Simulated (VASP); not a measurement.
Runs of VASP 6.6.1 on SrSi. The structure is that of space group Pm-3m (No. 221), or close to it. The cells are those of the table. 

```csv
level,potentials or basis,cell,gap on the mesh (eV),pressure (GPa)
LDA,"VASP PAW LDA potentials, release 64 (Sr_sv, Si)","a = 3.809 Å, 2 atoms",none,-3.2
PBE,"VASP PAW PBE potentials, release 64 (Sr_sv, Si)","a = 3.834 Å, 2 atoms",none,(b)
PBE,"VASP PAW PBE potentials, release 64 (Sr_sv, Si)","a = 3.809 Å, 2 atoms",none,0.1
PBEsol,"VASP PAW PBE potentials, release 64 (Sr_sv, Si)","a = 3.809 Å, 2 atoms",none,-1.8
PBE,"VASP PAW PBE potentials, release 64 (Sr_sv, Si)","a = 3.738 Å, 2 atoms",none,(a)
```

Alike in all rows: task single point; no spin polarisation; k mesh 10 × 10 × 10; cutoff (eV) 500; smearing gaussian 0.05 eV.

Fill in the values left out.

(a) 2.3; (b) -0.6.

Caveats: the cell stands under tension (at least some runs); the PAW data sets were made with another functional, which shifts forces and pressure a little (at least some runs).

A k mesh can miss the band edges, and the runs leave out spin-orbit coupling on Sr.

A gap of «none» marks levels without a gap at the run's occupations.

Wall time of the runs with 2 atoms in the input: PBEsol single point, 21 s; PBE single point (3 runs), 22 to 42 s each; LDA single point, 33 s. They ran on one MPI rank of various AMD EPYC and Intel Xeon processors. Launch command: `mpirun -np 1 vasp_std > vasp.out`. Each time covers all that its run computed. The hosts were shared, so the times are rough.
